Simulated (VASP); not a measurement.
GaP: single point with LDA

Crystal: GaP.

```xyz
2
Lattice="0.0000 2.6957 2.6957 2.6957 0.0000 2.6957 2.6957 2.6957 0.0000" Properties=species:S:1:pos:R:3 pbc="T T T"
Ga    0.0000    0.0000    0.0000
P     1.3478    1.3478    1.3478
```

```yaml
Program: VASP 6.6.1
Task: single point
Functional: LDA
Potentials_or_basis: VASP PAW LDA potentials, release 64 (Ga_d, P)
Cutoff: 500 eV
k_mesh: 10 × 10 × 10
Occupations: gaussian, width 0.02 eV
Spin: no spin polarisation
Dipole_correction: no
Further_INCAR_settings: ALGO = Normal; EDIFF = 1e-06; NBANDS = 16
```

```json
{"Pressure": "0.1 GPa", "Band gap on the k mesh": "1.40 eV (least direct gap 1.91 eV)"}
```

Levels at points of the mesh, in eV from the valence-band top:
```csv
k point,band 5,band 6,band 7,band 8,band 9,band 10,band 11,band 12,band 13,band 14
"(0.00, 0.00, 0.00)",-14.66,-12.76,0.00,0.00,0.00,1.91,3.78,3.78,3.78,8.64
"(0.50, 0.00, 0.00)",-14.65,-10.57,-6.90,-1.18,-1.18,1.62,4.62,4.62,8.11,10.88
"(0.50, 0.50, 0.00)",-14.63,-9.60,-7.00,-2.82,-2.82,1.43,1.65,10.70,10.70,11.27
```

Wall time 34 s on 1 thread of Intel(R) Xeon(R) Processor (Emerald Rapids), with other jobs on the host, peak memory 0.15 GiB.

A k mesh can miss the band edges.
